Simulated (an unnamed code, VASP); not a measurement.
## One calculation of Al, two programs

INCAR

```
SYSTEM = Al
PREC = Accurate
ENCUT = 520
EDIFF = 1E-7
ISMEAR = 0
SIGMA = 0.15
LREAL = .False.
LASPH = .True.
NELM = 60
ALGO = Fast
ISIF = 2
LWAVE = .False.
LCHARG = .False.
GGA = PS
NBANDS = 10
```

The input KPOINTS:

```
Automatic mesh
0
Gamma
  18 18 10
  0 0 0
```

POSCAR

```
Al
1.0
    3.0937008866      0.0000000000      0.0000000000
   -1.5468504433      2.6792235596      0.0000000000
    0.0000000000      0.0000000000      4.8668500000
Al
2
Direct
    0.6666666667      0.3333333333      0.7500000000
    0.3333333333      0.6666666667      0.2500000000
```

Input for the unnamed code:

```yaml
crystal:
  lattice:
    - [3.0937008866, 0.0, 0.0]
    - [-1.5468504433, 2.6792235596, 0.0]
    - [0.0, 0.0, 4.86685]
  atoms:
    - { symbol: Al, position: [0.6666666667, 0.3333333333, 0.75] }
    - { symbol: Al, position: [0.3333333333, 0.6666666667, 0.25] }
basis:
  ecutwfc: 420
kpoints:
  mp_grid: { grid: [18, 18, 10] }
hamiltonian:
  xc: pbesol
scf:
  occupations: { method: gaussian, width: 0.15 }
output:
  forces: true
  stress: true
  eigenvalues: true
```

Change from the starting cell: strain +0.1000 x Voigt [1, 1, 0, 0, 0, 0], atoms carried along.

Alike in both runs: task single point; functional PBEsol; k mesh 18 × 18 × 10; occupations gaussian, width 0.15 eV; no spin polarisation.

|  | VASP | unnamed code |
| --- | --- | --- |
| version | VASP 6.6.1 | unnamed code |
| potentials or method | VASP PAW PBE potentials, release 64 (Al) | scalar-relativistic, plane waves, PAW |
| plane-wave cutoff (eV) | 520 | 420 |
| valence electrons in the cell | 6 | 6 |

```csv
,VASP,unnamed code,unnamed code less VASP
gap on the k mesh at the Fermi level (eV),none,none,-
pressure (GPa),-10.1,-10.2,-0.02
"traceless stress, the component that is largest in VASP (GPa)",0.59,0.59,-0.005
```

VASP's potentials were made for PBE, not for PBEsol. A gap of «none» marks a metal or a gap that the smearing closes. The functional is the same, so the differences come from potentials, cutoffs and numerics.

How long it took:

- unnamed code: 9.8 s of wall time on 1 thread of an Intel Xeon at 2.5 GHz (Skylake/Cascade Lake), started by `dft run input.yaml --threads 1 --pin off --max-ram 2560MiB --backend cpu --events-out ev --progress --plain --runs-dir out`.

Each time is that of a single run on a host shared with other jobs, which can slow it. A time includes anything else that the run computed. The unnamed code was a development build. These times show the scale of the cost.
